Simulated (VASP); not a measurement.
Write the native input for VASP 6.6.1 that does the following.

```yaml
Task: single point
Functional: PBE
Potentials_or_basis: VASP PAW PBE potentials, release 64 (Mg_sv, O)
Cutoff: 840 eV
k_mesh: 10 × 10 × 10
Occupations: gaussian, width 0.05 eV
Spin: no spin polarisation
Dipole_correction: no
Further_INCAR_settings: ALGO = Normal; EDIFF = 1e-06; NBANDS = 15
```

The structure of MgO lies in POSCAR:

```
MgO
1.0
    0.0000000000      2.1627432290      2.1627432290
    2.1627432290      0.0000000000      2.1627432290
    2.1627432290      2.1627432290      0.0000000000
Mg O
1 1
Direct
    0.0199592763      0.0199592763     -0.0199592763
    0.4696787168      0.4696787168      0.5303212832
```

This cell differs from its parent crystal: atoms displaced along a vibrational mode, the cell strained.

The input as run:

INCAR

```
ALGO = Normal
EDIFF = 1E-6
ENCUT = 840
GGA = PE
GGA_COMPAT = False
ISIF = 2
ISMEAR = 0
LASPH = True
LCHARG = False
LREAL = False
LWAVE = False
NBANDS = 15
NELM = 120
PREC = Accurate
SIGMA = 0.05
```

KPOINTS

```
k-points
0
Gamma
  10 10 10
```

Potentials or basis: VASP PAW PBE potentials, release 64 (Mg_sv, O).

Command:

```bash
$ cat potpaw_PBE.64/Mg_sv/POTCAR potpaw_PBE.64/O/POTCAR > POTCAR
$ mpirun -np 1 vasp_std > vasp.out
```

It gave:

| Quantity | Value |
| --- | --- |
| Pressure | -3.0 GPa |
| Largest force | 1.132 eV/Å |
| Band gap on the k mesh | 4.00 eV |

Caveat: the cell differs from its parent crystal (atoms displaced along a vibrational mode, the cell strained); the stress differs along the axes, from -7 to 6 GPa; forces of over 1 eV/Å act on the atoms, so gaps and moduli don't describe the material at rest.

It took 94 s on 1 thread of Intel(R) Xeon(R) Platinum 8375C CPU @ 2.90GHz (Ice Lake), with other jobs on the host, peak memory 0.2 GiB.
